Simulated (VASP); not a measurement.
A run of VASP 6.6.1 is set up as follows.

INCAR

```
SYSTEM = FeCo3
PREC = Accurate
ENCUT = 520
EDIFF = 1E-7
ISMEAR = 0
SIGMA = 0.1
LREAL = .FALSE.
LASPH = .TRUE.
NELM = 150
ALGO = Normal
ISIF = 2
LWAVE = .FALSE.
LCHARG = .FALSE.
ISPIN = 2
MAGMOM = 2.62 1.76 1.76 1.72
LORBIT = 11
LMAXMIX = 4
GGA = PS
NBANDS = 30
```

KPOINTS

```
regular mesh
0
G
  4 4 4
  0 0 0
```

POSCAR

```
FeCo3
1.0
    3.5721540735     -0.0275255438     -0.0181245131
   -0.0275255438      3.5689489459     -0.0232513138
   -0.0181245131     -0.0232513138      3.5075469810
Fe Co
1 3
Direct
    0.0260725471      0.0326027914     -0.0477834004
    0.4579454134      0.4883795985     -0.0513251958
    0.5097400828     -0.0474838799      0.5185504739
    0.0107045508      0.4478103975      0.4990532067
```

Potentials or basis: VASP PAW PBE potentials, release 64 (Fe, Co).

Run with:

```bash
$ cat potpaw_PBE.64/Fe/POTCAR potpaw_PBE.64/Co/POTCAR > POTCAR
$ mpirun -np 1 vasp_std > vasp.out
```

(1) Estimate the largest force.

(2) What does it give for the site moments?

(3) Estimate the pressure.

Answers

(1) 3.048 eV/Å.

(2) Fe +2.51; Co +1.63, +1.61 (each value once) μB.

(3) 1.0 GPa.

Caveat: the k points lie up to 0.45 Å⁻¹ apart; the PAW data sets were made with another functional, which shifts forces and pressure a little.

Timing: the PBEsol single point behind this (4 atoms in its input) took 60 s of wall time on one MPI rank of Intel Xeon 6975P-C (Granite Rapids). The host was shared with other jobs, which can slow a run.
